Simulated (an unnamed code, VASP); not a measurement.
Hg2O in VASP and in the unnamed code

```xyz
3
Lattice="4.6547 0.0000 0.0000 0.0000 4.6547 0.0000 0.0000 0.0000 3.6600" Properties=species:S:1:pos:R:3 pbc="T T T"
Hg    0.0000    2.3273    0.0000
Hg    2.3273    0.0000    0.0000
O     0.0000    0.0000    0.0000
```

Change from the starting cell: species swapped into the CuI2 type (P4/mmm, No. 123).

Alike in both runs: functional PBE; k mesh 3 × 3 × 4; occupations gaussian, width 0.15 eV; no spin polarisation.

The unnamed code relaxed the structure, and its values are those at the end. VASP's run is a single point on that final structure, the one shown.

```csv
,VASP,unnamed code
version,VASP 6.6.1,unnamed code
potentials or method,"VASP PAW PBE potentials, release 64 (Hg_sv_GW, O)","scalar-relativistic, plane waves, PAW"
plane-wave cutoff (eV),700,420
valence electrons in the cell,46,46
```

```tsv
	VASP	unnamed code	unnamed code less VASP
gap on the k mesh at the Fermi level (eV)	none	none	-
pressure (GPa)	-0.4	-0.2	+0.18
```

A gap of «none» marks a metal or a gap that the smearing closes. With one functional, cell and mesh, what is left measures potentials, basis and numerics.

The k mesh is coarse, so the values compare programs but aren't converged. Spin-orbit coupling is off throughout.

Cost of the runs:

|  | VASP | unnamed code |
| --- | --- | --- |
| wall time | not given | 6.5 s |
| run on | 1 core | 1 thread |
| processor | Intel Xeon Platinum 8259CL (Skylake/Cascade Lake) | Arm Neoverse V1 |
| launch command | `mpirun -np 1 vasp_std > vasp.out` | `dft run input.yaml --threads 1 --pin off --max-ram 2560MiB --backend cpu --events-out ev --progress --plain --runs-dir out` |

Each time is that of a single run on a host shared with other jobs, which can slow it. The unnamed code's time covers its whole relaxation, of 5 steps. The unnamed code was a development build. These times show the scale of the cost.
